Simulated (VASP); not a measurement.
# TaW30 (a cell with a defect) in VASP: further runs, part 2 of 3

VASP 6.6.1.

## 4. Single point, PBE

The input, INCAR:

```
ALGO = Normal ; EDIFF = 1E-6
ENCUT = 400 ; GGA = PE
GGA_COMPAT = False ; ISIF = 2
ISMEAR = 1 ; LASPH = True
LCHARG = False ; LREAL = Auto
LWAVE = False ; NBANDS = 236
NELM = 120 ; PREC = Accurate
SIGMA = 0.1
```

The input, KPOINTS:

```
k-points
0
Gamma
  1 1 1
```

The input, POSCAR:

```
TaW30
1.0
    0.0000000000      6.3684112200      6.3684112200
    6.3684112200      0.0000000000      6.3684112200
    6.3684112200      6.3684112200      0.0000000000
W Ta
30 1
Direct
   -0.0000731737     -0.0006422324     -0.0001034795
    0.1237077778      0.1232520911      0.1237391828
    0.2491730583      0.2486478095      0.2491765128
   -0.0002420541     -0.0007117160      0.4997771642
    0.1237748275      0.1231808018      0.6285793837
    0.2502900559      0.2497593112      0.7514635652
    0.3770658673      0.3764746680      0.8678912697
   -0.0001996573      0.4992800229     -0.0002016987
    0.1237632861      0.6280427507      0.1237212034
    0.2503055228      0.7509611636      0.2502596715
    0.3770206441      0.8674062194      0.3769751068
   -0.0016230108      0.4998312593      0.5002659046
    0.1309643758      0.6225356471      0.6230455074
    0.2512921896      0.7481120228      0.7485951889
    0.3708269486      0.8754634881      0.8760014558
    0.4998022097     -0.0007077118     -0.0002729095
    0.6286078838      0.1232000373      0.1237860548
    0.7514941851      0.2497624517      0.2502591219
    0.8679189062      0.3764630482      0.3770360325
    0.5003694626     -0.0021726769      0.5003730742
    0.6231039207      0.1303466393      0.6230316892
    0.7486689906      0.2507097838      0.7486579989
    0.8760159021      0.3702819147      0.8759695797
    0.5002917352      0.4998495527     -0.0016131967
    0.6230793463      0.6225399653      0.1309233137
    0.7486362509      0.7481059774      0.2512710698
    0.8760377286      0.8754534384      0.3707993122
    0.6224227461      0.6219508859      0.6224626305
    0.7495997565      0.7490443590      0.7495829549
    0.8764292705      0.8758782697      0.8764314689
    0.3788019361      0.3782581584      0.3788025642
```

Command:

```sh
$ cat potpaw_PBE.64/W_sv/POTCAR potpaw_PBE.64/Ta_pv/POTCAR > POTCAR
$ mpirun -np 1 vasp_gam > vasp.out
```

It took 8 min on 1 thread of Intel Xeon 8259CL, shared host; peak memory 0.48 GiB.

It converged, with:

- Free energy: -405.9922 eV
- Pressure: -13.1 GPa
- Largest force: 0.021 eV/Å
- Band gap on the k mesh: zero (an odd number of electrons rules out a gap without spin polarisation)

Forces in eV/Å, atoms in the order of the input:
```
W    0.003  0.001  0.002
W    0.000  0.005  0.006
W   -0.003  0.001  0.000
W    0.000  0.003  0.008
W    0.001 -0.004  0.003
W    0.000  0.000  0.005
W   -0.006 -0.009  0.000
W   -0.003  0.007 -0.001
W   -0.003  0.003 -0.003
W   -0.001  0.006 -0.003
W   -0.008  0.002 -0.009
W    0.005  0.004 -0.004
W   -0.014  0.008  0.007
W    0.010  0.002 -0.001
W   -0.006  0.002  0.004
W    0.010  0.003  0.000
W   -0.001 -0.007 -0.001
W    0.006 -0.001 -0.001
W    0.002 -0.009 -0.007
W   -0.001  0.000  0.000
W    0.013 -0.012  0.010
W    0.001  0.003  0.000
W    0.006 -0.006  0.004
W   -0.006  0.002  0.005
W    0.007  0.008 -0.014
W    0.001  0.001  0.008
W    0.004  0.002 -0.006
W   -0.011 -0.007 -0.007
W   -0.004  0.000 -0.003
W   -0.008 -0.011 -0.007
Ta   0.006  0.003  0.005
```

Stress tensor (GPa, compression positive):
```
-13.15  -0.13  -0.13
 -0.13 -13.14  -0.13
 -0.13  -0.13 -13.14
```

Levels at points of the mesh, in eV from the Fermi level:
| k point | band 214 | band 215 | band 216 | band 217 | band 218 | band 219 |
| --- | --- | --- | --- | --- | --- | --- |
| (0.00, 0.00, 0.00) | -0.05 | -0.05 | -0.02 | 0.83 | 0.83 | 0.86 |

Caveat: the k points lie up to 0.85 Å⁻¹ apart, too coarse for converged energies and pressures of a metal; spin-orbit coupling is left out, which moves the levels of the heavy elements.

## 5. Single point, PBE

The input, INCAR:

```
SYSTEM = TaW30
ALGO     = Normal         ! electronic algorithm
EDIFF    = 1E-6           ! SCF threshold, eV
ENCUT    = 400            ! plane-wave cutoff, eV
GGA      = PE             ! functional
GGA_COMPAT= .FALSE.      
ISIF     = 2              ! what is computed and relaxed
ISMEAR   = 1              ! smearing method
LASPH    = .TRUE.         ! aspherical terms in the spheres
LCHARG   = .FALSE.        ! write CHGCAR
LREAL    = Auto         
LWAVE    = .FALSE.        ! write WAVECAR
NBANDS   = 236            ! bands
NELM     = 120            ! most SCF steps
PREC     = Accurate       ! precision mode
SIGMA    = 0.1            ! smearing width, eV
```

The input, KPOINTS:

```
k-points
0
G
  1 1 1
  0 0 0
```

The input, POSCAR:

```
TaW30
1.0
    0.0000000000      6.3684112200      6.3684112200
    6.3684112200      0.0000000000      6.3684112200
    6.3684112200      6.3684112200      0.0000000000
W Ta
30 1
Direct
   -0.0026136817     -0.0029875583     -0.0027016157
    0.1236797488      0.1232297151      0.1229232022
    0.2520850876      0.2517545499      0.2519772114
    0.0001790085     -0.0003286534      0.4999094578
    0.1262376866      0.1258631819      0.6248207540
    0.2476891717      0.2472940967      0.7597146812
    0.3756618279      0.3752879513      0.8679805385
    0.0002975624      0.4995387217      0.0001315870
    0.1262244180      0.6237992276      0.1263437571
    0.2474874730      0.7595018338      0.2477168866
    0.3753142530      0.8678750962      0.3757415181
    0.0041919404      0.4988713653      0.4993155891
    0.1210761952      0.6284997720      0.6289210702
    0.2513573550      0.7477876091      0.7482541305
    0.3709626967      0.8717345360      0.8724727107
    0.4999435322     -0.0001673887      0.0001342564
    0.6242280630      0.1258001364      0.1262990049
    0.7600651611      0.2470533773      0.2476976510
    0.8682457538      0.3749668351      0.3757758281
    0.4993672503      0.0037987497      0.4992741345
    0.6289501198      0.1207123682      0.6288769462
    0.7481735766      0.2509462635      0.7481900643
    0.8720885490      0.3705898408      0.8724870785
    0.4992984734      0.4987692990      0.0042090561
    0.6290393886      0.6285698837      0.1219251511
    0.7482677917      0.7478185430      0.2514126278
    0.8723303675      0.8719524082      0.3708236511
    0.6209701860      0.6206189210      0.6204173009
    0.7474796830      0.7472099140      0.7475212946
    0.8775356689      0.8770758996      0.8774160159
    0.4076788402      0.4071958312      0.4069312440
```

Command:

```sh
$ cat potpaw_PBE.64/W_sv/POTCAR potpaw_PBE.64/Ta_pv/POTCAR > POTCAR
$ mpirun -np 1 vasp_gam > vasp.out
```

Run time: 7.4 min. Hardware: 1 thread of Intel Xeon 8259CL, shared host; peak memory 0.49 GiB.

It converged, with:

```
Free energy            : -404.4201 eV
Pressure               : -11.8 GPa
Largest force          : 3.696 eV/Å
Band gap on the k mesh : zero (an odd number of electrons rules out a gap without spin polarisation)
```

Forces on the atoms (eV/Å):
```
W    0.091  0.096  0.087
W   -0.059 -0.059 -0.089
W    0.068  0.077  0.060
W   -0.064 -0.073 -0.006
W    0.118  0.120  0.066
W    0.242  0.244  0.333
W    0.113  0.113 -0.031
W   -0.069 -0.008 -0.073
W    0.140  0.073  0.145
W    0.251  0.316  0.258
W    0.110 -0.015  0.122
W    0.225 -0.038 -0.031
W   -0.037  0.236  0.237
W    0.075  0.065  0.061
W    0.009  0.011  0.014
W   -0.004 -0.071 -0.067
W    0.075  0.141  0.143
W    0.320  0.242  0.246
W   -0.025  0.112  0.125
W   -0.035  0.216 -0.037
W    0.238 -0.034  0.232
W    0.069  0.081  0.062
W    0.005  0.010  0.014
W   -0.027 -0.036  0.219
W    0.212  0.208 -0.030
W    0.066  0.063  0.082
W    0.014  0.019  0.009
W   -0.025 -0.023 -0.046
W   -0.040 -0.027 -0.050
W    0.081  0.076  0.074
Ta  -2.137 -2.136 -2.129
```

Stress tensor (GPa, compression positive):
```
-11.79   0.05   0.03
  0.05 -11.78   0.04
  0.03   0.04 -11.94
```

Levels at points of the mesh, in eV from the Fermi level:
| k point | band 212 | band 213 | band 214 | band 215 | band 216 | band 217 | band 218 | band 219 | band 220 | band 221 |
| --- | --- | --- | --- | --- | --- | --- | --- | --- | --- | --- |
| (0.00, 0.00, 0.00) | -0.30 | -0.17 | -0.05 | -0.04 | -0.04 | 0.50 | 0.50 | 0.76 | 0.86 | 0.90 |

Caveat: the k points lie up to 0.85 Å⁻¹ apart, too coarse for converged energies and pressures of a metal; spin-orbit coupling is left out, which moves the levels of the heavy elements.

## 6. Single point, PBE

The input, INCAR:

```
SYSTEM = TaW30
  PREC = Accurate
  ENCUT = 400
  EDIFF = 1E-6
  ISMEAR = 1
  SIGMA = 0.1
  LREAL = Auto
  LASPH = .TRUE.
  NELM = 120
  ALGO = Normal
  ISIF = 2
  LWAVE = .FALSE.
  LCHARG = .FALSE.
  GGA = PE
  NBANDS = 236
  GGA_COMPAT = .FALSE.
```

The input, KPOINTS:

```
Automatic mesh
0
G
  1 1 1
  0 0 0
```

The input, POSCAR:

```
TaW30
1.0
    0.0000000000      6.3684112200      6.3684112200
    6.3684112200      0.0000000000      6.3684112200
    6.3684112200      6.3684112200      0.0000000000
W Ta
30 1
Direct
   -0.0033396085     -0.0034481128     -0.0032972117
    0.1267568114      0.1265303813      0.1264829597
    0.2533544779      0.2534205855      0.2530922461
    0.0019789865      0.0016109198      0.5031743223
    0.1260195789      0.1258270662      0.6228390980
    0.2452002463      0.2450724280      0.7529695923
    0.3747989754      0.3746992645      0.8699169712
    0.0018437880      0.5031495124      0.0017816061
    0.1258202356      0.6226355150      0.1259128804
    0.2450905644      0.7523546038      0.2451723744
    0.3747886902      0.8697832644      0.3750264261
    0.0059481084      0.4982795379      0.4986240509
    0.1141901763      0.6262371983      0.6265740170
    0.2498315428      0.7477284107      0.7478757001
    0.3742329786      0.8738079731      0.8740358164
    0.5032701861      0.0016031471      0.0018724450
    0.6228310112      0.1256476651      0.1259337647
    0.7529186377      0.2449878700      0.2452133579
    0.8699743639      0.3746173759      0.3749678558
    0.4985268524      0.0058854554      0.4984923068
    0.6264094548      0.1142223664      0.6264399176
    0.7479340350      0.2493826867      0.7478464150
    0.8739466262      0.3740756395      0.8741232794
    0.4987434684      0.4983670794      0.0058514594
    0.6265580790      0.6262705661      0.1143995692
    0.7478574067      0.7476270510      0.2499511173
    0.8738945724      0.8738138615      0.3741997678
    0.6221430060      0.6219963446      0.6219641545
    0.7506913161      0.7508816304      0.7505967870
    0.8768318042      0.8767017875      0.8766757213
    0.4667789025      0.4670142830      0.4666550098
```

Potentials or basis: VASP PAW PBE potentials, release 64 (W_sv, Ta_pv).

Command:

```sh
$ cat potpaw_PBE.64/W_sv/POTCAR potpaw_PBE.64/Ta_pv/POTCAR > POTCAR
$ mpirun -np 1 vasp_gam > vasp.out
```

Run time: 8.1 min. Hardware: 1 thread of Intel Xeon 8259CL, shared host; peak memory 0.49 GiB.

The run converged. Its results:

```yaml
Free_energy: -404.4313 eV
Pressure: -11.9 GPa
Largest_force: 3.691 eV/Å
Band_gap_on_the_k_mesh: zero (an odd number of electrons rules out a gap without spin polarisation)
```

Forces in eV/Å, atoms in the order of the input:
```
W   -0.083 -0.080 -0.075
W    0.041  0.042  0.015
W    0.034  0.042  0.024
W   -0.006 -0.012 -0.011
W   -0.070 -0.068 -0.090
W   -0.234 -0.231  0.040
W    0.034  0.037 -0.213
W   -0.010 -0.008 -0.019
W   -0.067 -0.078 -0.058
W   -0.221  0.041 -0.212
W    0.022 -0.224  0.039
W    0.032 -0.118 -0.114
W   -0.318 -0.241 -0.237
W   -0.076 -0.137 -0.141
W    0.001  0.067  0.074
W   -0.008 -0.011 -0.016
W   -0.075 -0.064 -0.058
W    0.042 -0.231 -0.226
W   -0.229  0.025  0.040
W   -0.114  0.032 -0.115
W   -0.239 -0.322 -0.239
W   -0.127 -0.071 -0.133
W    0.065  0.002  0.076
W   -0.112 -0.117  0.012
W   -0.260 -0.262 -0.305
W   -0.141 -0.144 -0.070
W    0.071  0.074  0.003
W   -0.063 -0.061 -0.079
W    0.064  0.076  0.057
W   -0.088 -0.086 -0.098
Ta   2.134  2.131  2.127
```

Stress tensor (GPa, compression positive):
```
-11.84   0.03   0.04
  0.03 -11.92   0.04
  0.04   0.04 -11.80
```

Levels at points of the mesh, in eV from the Fermi level:
| k point | band 214 | band 215 | band 216 | band 217 | band 218 | band 219 |
| --- | --- | --- | --- | --- | --- | --- |
| (0.00, 0.00, 0.00) | -0.05 | -0.04 | -0.04 | 0.50 | 0.50 | 0.76 |

Caveat: the k points lie up to 0.85 Å⁻¹ apart, too coarse for converged energies and pressures of a metal; spin-orbit coupling is left out, which moves the levels of the heavy elements.

[end of part 2 of 3]
